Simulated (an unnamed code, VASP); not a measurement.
## BiTe4 in VASP and in the unnamed code

```
Bi Te
1.0
    -3.61702    3.61702    3.61702
     3.61702   -3.61702    3.61702
     3.61702    3.61702   -3.61702
Bi Te
1 4
Direct
  0.00000 0.00000 0.00000
  0.50000 0.50000 0.50000
  0.50000 0.00000 0.00000
  0.00000 0.00000 0.50000
  0.00000 0.50000 0.00000
```

Change from the starting cell: species swapped into the Hg4Pt type (Im-3m, No. 229).

Alike in both runs: functional PBE; k mesh 4 × 4 × 4; occupations gaussian, width 0.1 eV; no spin polarisation.

The unnamed code relaxed the structure, and its values are those at the end. VASP's run is a single point on that final structure, the one shown.

|  | VASP | unnamed code |
| --- | --- | --- |
| version | VASP 6.6.1 | unnamed code |
| potentials or method | VASP PAW PBE potentials, release 64 (Bi_d, Te) | scalar-relativistic, plane waves, PAW |
| plane-wave cutoff (eV) | 520 | 420 |
| valence electrons in the cell | 39 | 79 |

```tsv
	VASP	unnamed code	unnamed code less VASP
gap on the k mesh at the Fermi level (eV)	none	none	-
pressure (GPa)	0.1	0.1	+0.04
```

A gap of «none» marks a metal or a gap that the smearing closes. VASP's potentials hold 39 valence electrons a cell and the unnamed code's 79, so a difference there can come from the potentials and not from the codes.

Neither program's run includes spin-orbit coupling.

Cost of the runs:

|  | VASP | unnamed code |
| --- | --- | --- |
| wall time | not given | 42 s |
| run on | 1 core | 1 thread |
| processor | Intel Xeon 8259CL | Intel Xeon at 2.5 GHz (Skylake/Cascade Lake) |
| launch command | `mpirun -np 1 vasp_std > vasp.out` | `dft run input.yaml --threads 1 --pin off --max-ram 2560MiB --backend cpu --events-out ev --progress --plain --runs-dir out` |

Each time is that of a single run on a shared host, so it is rough. The unnamed code's time covers its whole relaxation, of 4 steps. The unnamed code was a development build.
